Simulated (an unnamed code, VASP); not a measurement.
## Two plane-wave programs on Al3BN2

```
Al B N
1.0
     3.11515    0.00000    0.00000
    -1.55758    2.69780    0.00000
     0.00000    0.00000    7.95197
Al B N
3 1 2
Direct
  0.33333 0.66667 0.66500
  0.66667 0.33333 0.33500
  0.00000 0.00000 0.00000
  0.00000 0.00000 0.50000
  0.33333 0.66667 0.16470
  0.66667 0.33333 0.83530
```

Change from the starting cell: species swapped into the NaFe2O3 type (P-3m1, No. 164).

Alike in both runs: task single point; functional PBE; k mesh 6 × 6 × 2; occupations gaussian, width 0.1 eV; collinear spin.

|  | VASP | unnamed code |
| --- | --- | --- |
| version | VASP 6.6.1 | unnamed code |
| potentials or method | VASP PAW PBE potentials, release 64 (Al, B, N) | scalar-relativistic, plane waves, PAW |
| plane-wave cutoff (eV) | 520 | 420 |
| valence electrons in the cell | 22 | 22 |

VASP gave:

* gap on the k mesh at the Fermi level (eV): none
* pressure (GPa): -22.6
* traceless stress, the component that is largest in VASP (GPa): -0.07
* rms of the force components (eV/Å): 1.009
* net moment per atom (μB): 0.00

**Question.** Estimate the unnamed code's values.

**Answer.** gap on the k mesh at the Fermi level (eV): none; pressure (GPa): -22.5; traceless stress, the component that is largest in VASP (GPa): -0.05; rms of the force components (eV/Å): 1.011; net moment per atom (μB): 0.00.

Atom by atom the forces differ by 0.002 eV/Å (rms over components). A gap of «none» marks a metal or a gap that the smearing closes. With one functional, cell and mesh, what is left measures potentials, basis and numerics. The unnamed code's warnings: seeded moment not kept.

The k mesh is coarse, so the values compare programs but aren't converged.

Time and hardware:

|  | VASP | unnamed code |
| --- | --- | --- |
| wall time | not given | 5.3 s |
| run on | 1 core | 1 thread |
| processor | Intel Xeon 6975P-C (Granite Rapids) | Intel Xeon at 2.7 GHz |
| launch command | `mpirun -np 1 vasp_std > vasp.out` | `dft run input.yaml --threads 1 --pin off --max-ram 2560MiB --backend cpu --events-out ev --progress --plain --runs-dir out` |

Each time is that of a single run on a shared host, so it is rough. A time includes anything else that the run computed. The unnamed code was a development build.
